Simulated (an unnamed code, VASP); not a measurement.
**One calculation of InGaN2, two programs**

```xyz
4
Lattice="3.3536 0.0000 0.0000 -1.6768 2.9043 0.0000 0.0000 0.0000 5.4997" Properties=species:S:1:pos:R:3 pbc="T T T"
In    0.0000    0.0000    5.4838
Ga    1.6768    0.9681    2.7274
N     1.6768    0.9681    0.8030
N     0.0000    0.0000    3.3139
```

Alike in both runs: task single point; functional PBEsol; k mesh 12 × 12 × 6; occupations gaussian, width 0.03 eV; no spin polarisation.

|  | VASP | unnamed code |
| --- | --- | --- |
| version | VASP 6.6.1 | unnamed code |
| potentials or method | VASP PAW PBE potentials, release 64 (In_d, Ga_d, N) | scalar-relativistic, plane waves, PAW |
| plane-wave cutoff (eV) | 600 | 420 |
| valence electrons in the cell | 36 | 36 |

```tsv
	VASP	unnamed code	unnamed code less VASP
gap on the k mesh at the Fermi level (eV)	0.30	0.31	+0.007
least direct gap on the mesh (eV)	0.30	0.31	+0.007
pressure (GPa)	-0.1	0.0	+0.06
traceless stress, the component that is largest in VASP (GPa)	-0.06	0.00	+0.056
rms of the force components (eV/Å)	0.012	0.000	-0.0118
```

VASP's potentials were made for PBE, not for PBEsol. Atom by atom the forces differ by 0.012 eV/Å (rms over components).

How long it took:

- unnamed code: 6.5 s of wall time on 2 threads of an Arm Neoverse V1, started by `dft run input.yaml --threads 2 --pin off --max-ram 5120MiB --backend cpu --events-out ev --progress --plain --runs-dir out`.

Each time is that of a single run on a host shared with other jobs, which can slow it. A run may also have computed things that aren't shown. The unnamed code was a development build. These times show the scale of the cost.
